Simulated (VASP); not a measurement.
# MgS (Fm-3m) in VASP: notebook

The runs below take MgS through relaxation of cell and atoms, single point, with LDA.

Program: VASP 6.6.1. These are calculated values, not measurements. Logs are shortened: lines on timing, memory, paths and dates and some standing lists are left out, and cuts for length are marked.

### 1 The cell of the first run

The structure is cubic, space group Fm-3m (No. 225). Conventional cell: a = 5.190 Å, b = 5.190 Å, c = 5.190 Å, α = 90.00°, β = 90.00°, γ = 90.00°. Mg (site symmetry m-3m) has 6 S at 2.60 Å within 3.4 Å. S (site symmetry m-3m) has 6 Mg at 2.60 Å within 3.4 Å.

### 2 Relaxation of cell and atoms, LDA

Input file INCAR:

```
SYSTEM = MgS
PREC     = Accurate       ! precision mode
ENCUT    = 600            ! plane-wave cutoff, eV
EDIFF    = 1E-7           ! SCF threshold, eV
ISMEAR   = 0              ! smearing method
SIGMA    = 0.02           ! smearing width, eV
LREAL    = .FALSE.        ! projectors in reciprocal space
LASPH    = .TRUE.         ! aspherical terms in the spheres
NELM     = 120            ! most SCF steps
ALGO     = Normal         ! electronic algorithm
ISIF     = 3              ! what is computed and relaxed
LWAVE    = .FALSE.        ! write WAVECAR
LCHARG   = .FALSE.        ! write CHGCAR
IBRION   = 2              ! ionic algorithm
NSW      = 100            ! ionic steps
EDIFFG   = -0.002         ! ionic threshold
GGA_COMPAT= .FALSE.      
NELMIN   = 4
```

Input file KPOINTS:

```
regular mesh
0
G
  8 8 8
  0 0 0
```

Input file POSCAR:

```
MgS
1.0
    0.0000000000      2.5950000000      2.5950000000
    2.5950000000      0.0000000000      2.5950000000
    2.5950000000      2.5950000000      0.0000000000
Mg S
1 1
Direct
    0.0000000000      0.0000000000      0.0000000000
    0.5000000000      0.5000000000      0.5000000000
```

Potentials or basis: VASP PAW LDA potentials, release 64 (Mg, S).

On the command line:

```
cat potpaw_LDA.64/Mg/POTCAR potpaw_LDA.64/S/POTCAR > POTCAR
mpirun -np 1 vasp_std > vasp.out
```

OUTCAR:

```text
SYSTEM = MgS
   PREC = Accurate
   ENCUT = 600
   EDIFF = 1E-7
   ISMEAR = 0
   LREAL = .FALSE.
   LASPH = .TRUE.
   NELM = 120
   ISIF = 3
   IBRION = 2
   NSW = 100
   EDIFFG = -0.002
   NELMIN = 4

 ion  position               nearest neighbor table
   1  0.000  0.000  0.000-   2 2.60   2 2.60   2 2.60   2 2.60   2 2.60   2 2.60
   2  0.500  0.500  0.500-   1 2.60   1 2.60   1 2.60   1 2.60   1 2.60   1 2.60

  LATTYP: Found a face centered cubic cell.
 ALAT       =     5.1900000000

  Lattice vectors:

 A1 = (   0.0000000000,   2.5950000000,   2.5950000000)
 A2 = (   2.5950000000,   0.0000000000,   2.5950000000)
 A3 = (   2.5950000000,   2.5950000000,   0.0000000000)

Analysis of symmetry for initial positions (statically):
=====================================================================
 Subroutine PRICEL returns:
 Original cell was already a primitive cell.

 Routine SETGRP: Setting up the symmetry group for a
 face centered cubic supercell.

 Subroutine GETGRP returns: Found 48 space group operations
 (whereof 48 operations were pure point group operations)
 out of a pool of 48 trial point group operations.

The static configuration has the point symmetry O_h .

Analysis of symmetry for dynamics (positions and initial velocities):
=====================================================================
 Subroutine PRICEL returns:
 Original cell was already a primitive cell.

 Routine SETGRP: Setting up the symmetry group for a
 face centered cubic supercell.

 Subroutine GETGRP returns: Found 48 space group operations
 (whereof 48 operations were pure point group operations)
 out of a pool of 48 trial point group operations.

The dynamic configuration has the point symmetry O_h .

 Subroutine INISYM returns: Found 48 space group operations
 (whereof 48 operations are pure point group operations),
 and found     1 'primitive' translations

----------------------------------------------------------------------------------------

                                     Primitive cell

  volume of cell :      34.9496

  direct lattice vectors                    reciprocal lattice vectors
     0.000000000  2.595000000  2.595000000    -0.192678227  0.192678227  0.192678227
     2.595000000  0.000000000  2.595000000     0.192678227 -0.192678227  0.192678227
     2.595000000  2.595000000  0.000000000     0.192678227  0.192678227 -0.192678227

[... 98 lines left out ...]
   ISMEAR =     0;   SIGMA  =   0.02  broadening in eV -4-tet -1-fermi 0-gaus
   EFERMI_NEDOS =   21; number of points for ismear=-14 and -15
   IALGO  =     38    algorithm
   IMIX   =      4    mixing-type and parameters
     AMIX     =   0.40;   BMIX     =  1.00
     AMIX_MAG =   1.60;   BMIX_MAG =  1.00
  volume/ion in A,a.u.               =      17.47       117.93
  Fermi-wavevector in a.u.,A,eV,Ry     =   1.001438  1.892444 13.644989  1.002878
  Thomas-Fermi vector in A             =   2.133860
   LORBIT       =      0    0 simple, 1 ext, 2 COOP (PROOUT), +10 PAW based schemes
   GGA     = CA    functional components
   LHFCALC =     F    Hartree Fock is set to
   AEXX    =    0.0000 exact exchange contribution
   IVDW    =     0    specifies the selected vdW correction
   LEPSILON=     F    determine dielectric tensor
   LRPA    =     F    only Hartree local field effects (RPA)
 conjugate gradient relaxation of ions
 non-spin polarized calculation
 Gauss-broadening in eV      SIGMA  =   0.02
  energy-cutoff  :      600.00
  volume of cell :       34.95
 maximum number of plane-waves:      1211
 NGX is ok and might be reduce to    30

--------------------------------------- Ionic step        1  -------------------------------------------

 number of electron       7.9999999 magnetization

 Free energy of the ion-electron system (eV)
  ---------------------------------------------------
  ext. energy  EPLUGINS =         0.00000000
  ---------------------------------------------------
  free energy    TOTEN  =        -9.57763657 eV

  energy without entropy =       -9.57763657  energy(sigma->0) =       -9.57763657

------------------------ aborting loop because EDIFF is reached ----------------------------------------

  FORCE on cell =-STRESS in cart. coord.  units (eV):
  Direction    XX          YY          ZZ          XY          YZ          ZX
  --------------------------------------------------------------------------------------
  -------------------------------------------------------------------------------------
  Total       -0.7159878     -0.7159878     -0.7159878      0.0000000      0.0000000      0.0000000
  in kB      -32.8226846    -32.8226846    -32.8226846      0.0000000      0.0000000      0.0000000
  external PRESSURE =     -32.8226846 kB  Pullay stress =       0.0000000 kB
[... 59 lines left out ...]
--------------------------------------- Ionic step        3  -------------------------------------------

 number of electron       8.0000001 magnetization

 Free energy of the ion-electron system (eV)
  ---------------------------------------------------
  ext. energy  EPLUGINS =         0.00000000
  ---------------------------------------------------
  free energy    TOTEN  =        -9.59288550 eV

  energy without entropy =       -9.59288550  energy(sigma->0) =       -9.59288550

 E-fermi :   4.1387     XC(G=0): -10.1939

 val. band max:        4.0401853041   @ k =   0.0000   0.0000   0.0000
 cond. band min:       6.7032648410   @ k =   0.5000   0.5000   0.0000
 fundamental gap:      2.6630795370
 Fermi energy:         4.1386735341

 k-point     1 :       0.0000    0.0000    0.0000
  band No.  band energies     occupation
      1      -8.8946      2.00000
      2       4.0402      2.00000
      3       4.0402      2.00000
      4       4.0402      2.00000
      5       7.9349      0.00000
      6      11.8408      0.00000
      7      11.8408      0.00000
      8      11.8408      0.00000
[... 243 lines left out ...]
 k-point    24 :      -0.3750    0.2500    0.1250
  band No.  band energies     occupation
      1      -7.2068      2.00000
      2      -0.5866      2.00000
      3       1.7141      2.00000
      4       2.7770      2.00000
      5       9.5475      0.00000
      6      10.0964      0.00000
      7      12.4600      0.00000
      8      13.5678      0.00000

 [... further k-points ...]

------------------------ aborting loop because EDIFF is reached ----------------------------------------

  FORCE on cell =-STRESS in cart. coord.  units (eV):
  Direction    XX          YY          ZZ          XY          YZ          ZX
  --------------------------------------------------------------------------------------
  -------------------------------------------------------------------------------------
  Total        0.0001170      0.0001170      0.0001170      0.0000000      0.0000000      0.0000000
  in kB        0.0055936      0.0055936      0.0055936      0.0000000      0.0000000      0.0000000
  external PRESSURE =       0.0055936 kB  Pullay stress =       0.0000000 kB
[... 17 lines left out ...]
  FREE ENERGIE OF THE ION-ELECTRON SYSTEM (eV)
  ---------------------------------------------------
  free  energy   TOTEN  =        -9.5928855027 eV

  energy  without entropy=       -9.5928855027  energy(sigma->0) =       -9.59288550

 reached required accuracy - stopping structural energy minimisation
```

Wall time 17 s (1 thread of Intel Xeon 8481C, shared host); peak memory 0.16 GiB.

What came out:

```
Free energy                           : -9.5929 eV
Relaxed volume                        : 16.76 Å³/atom
Relaxed cell                          : a = 3.619 Å, b = 3.619 Å, c = 3.619 Å, α = 60.00°, β = 60.00°, γ = 60.00°
Space group after relaxing (to 0.1 Å) : Fm-3m (No. 225)
Energy gained by relaxing             : 7.6 meV/atom
Ionic steps                           : 3
Pressure after relaxing               : 0.0 GPa
Band gap on the k mesh                : 2.66 eV (least direct gap 3.89 eV)
```

The path:
```
step  energy change (eV)  largest force (eV/Å)  pressure (GPa)  volume (Å³)
   1              0.0000                0.0000           -3.28        34.95
   2             -0.0143                0.0000            0.89        33.17
   3             -0.0152                0.0000            0.00        33.51
```

Final structure:
```xyz
2
Lattice="0.0000 2.5589 2.5589 2.5589 0.0000 2.5589 2.5589 2.5589 0.0000" Properties=species:S:1:pos:R:3 pbc="T T T"
Mg    0.0000    0.0000    0.0000
S     2.5589    2.5589    2.5589
```

A k mesh can miss the band edges.

### 3 Single point, LDA

This run uses another cell than the first one, of 16.87 Å³/atom.

Input file INCAR:

```
SYSTEM = MgS
ALGO = Normal ; EDIFF = 1E-6
ENCUT = 600 ; GGA = CA
GGA_COMPAT = .False. ; ISIF = 2
ISMEAR = 0 ; LASPH = .True.
LCHARG = .False. ; LREAL = .False.
LWAVE = .False. ; NBANDS = 11
NELM = 120 ; PREC = Accurate
SIGMA = 0.02
```

Input file KPOINTS:

```
k-points
0
Gamma
  8 8 8
  0 0 0
```

Input file POSCAR:

```
MgS
1.0
    0.0000000000      2.5648455787      2.5648455787
    2.5648455787      0.0000000000      2.5648455787
    2.5648455787      2.5648455787      0.0000000000
Mg S
1 1
Direct
    0.0000000000      0.0000000000      0.0000000000
    0.5000000000      0.5000000000      0.5000000000
```

Potentials or basis: VASP PAW LDA potentials, release 64 (Mg, S).

On the command line:

```
cat potpaw_LDA.64/Mg/POTCAR potpaw_LDA.64/S/POTCAR > POTCAR
mpirun -np 1 vasp_std > vasp.out
```

Run time: 14 s. Hardware: 1 thread of Intel Xeon 8481C, shared host; peak memory 0.15 GiB.

Results (log left out):

```yaml
Free_energy: -9.5924 eV
Pressure: -0.6 GPa
Band_gap_on_the_k_mesh: 2.65 eV (least direct gap 3.84 eV)
```

Levels at points of the mesh, in eV from the valence-band top:
```csv
k point,band 1,band 2,band 3,band 4,band 5,band 6,band 7,band 8
"(0.00, 0.00, 0.00)",-12.89,0.00,0.00,0.00,3.84,7.81,7.81,7.81
"(0.50, 0.00, 0.00)",-11.44,-5.14,-0.64,-0.64,4.44,6.79,6.79,10.30
"(0.50, 0.50, 0.00)",-11.03,-4.48,-1.81,-1.81,2.65,4.12,12.22,12.88
```

A k mesh can miss the band edges.

### 4 Single point, LDA

Input file INCAR:

```
SYSTEM = MgS
  PREC = Accurate
  ENCUT = 600
  EDIFF = 1E-6
  ISMEAR = 0
  SIGMA = 0.1
  LREAL = .False.
  LASPH = .True.
  NELM = 120
  ALGO = Normal
  ISIF = 2
  LWAVE = .False.
  LCHARG = .False.
  GGA = CA
  NBANDS = 11
  GGA_COMPAT = .False.
```

Input file KPOINTS:

```
regular mesh
0
Gamma
  6 6 6
  0 0 0
```

Input file POSCAR:

```
MgS
1.0
    0.0000000000      2.5950000000      2.5950000000
    2.5950000000      0.0000000000      2.5950000000
    2.5950000000      2.5950000000      0.0000000000
Mg S
1 1
Direct
    0.0000000000      0.0000000000      0.0000000000
    0.5000000000      0.5000000000      0.5000000000
```

On the command line:

```
cat potpaw_LDA.64/Mg/POTCAR potpaw_LDA.64/S/POTCAR > POTCAR
mpirun -np 1 vasp_std > vasp.out
```

Wall time 7.2 s (1 thread of Intel Xeon 8481C, shared host); peak memory 0.15 GiB.

It converged, with:

```
Free energy            : -9.5745 eV
Pressure               : -3.3 GPa
Band gap on the k mesh : 2.57 eV (least direct gap 3.55 eV)
```

Levels at points of the mesh, in eV from the valence-band top:
| k point | band 1 | band 2 | band 3 | band 4 | band 5 | band 6 | band 7 | band 8 |
| --- | --- | --- | --- | --- | --- | --- | --- | --- |
| (0.00, 0.00, 0.00) | -12.68 | 0.00 | 0.00 | 0.00 | 3.55 | 7.83 | 7.83 | 7.83 |
| (0.50, 0.00, 0.00) | -11.33 | -4.95 | -0.60 | -0.60 | 4.39 | 6.75 | 6.75 | 9.92 |
| (0.50, 0.50, 0.00) | -10.95 | -4.29 | -1.73 | -1.73 | 2.57 | 4.23 | 11.87 | 12.78 |

Caveat: the cell stands under tension. A k mesh can miss the band edges.

### 5 Summary

```csv
task,cell,k mesh,smearing,gap on the mesh (eV),pressure (GPa)
relaxation of cell and atoms,"relaxed from a = 3.670 Å, angles 60.0°, 2 atoms",8 × 8 × 8,gaussian 0.02 eV,2.66,0.0
single point,"a = 3.627 Å, angles 60.0°, 2 atoms",8 × 8 × 8,gaussian 0.02 eV,2.65,-0.6
single point,"a = 3.670 Å, angles 60.0°, 2 atoms",6 × 6 × 6,gaussian 0.1 eV,2.57,-3.3
```

Alike in all rows: level LDA; potentials or basis VASP PAW LDA potentials, release 64 (Mg, S); no spin polarisation; cutoff (eV) 600.

Caveats: the cell stands under tension (at least some runs).

Total energies depend on the potentials used, so only differences within one code and one set of settings carry meaning.
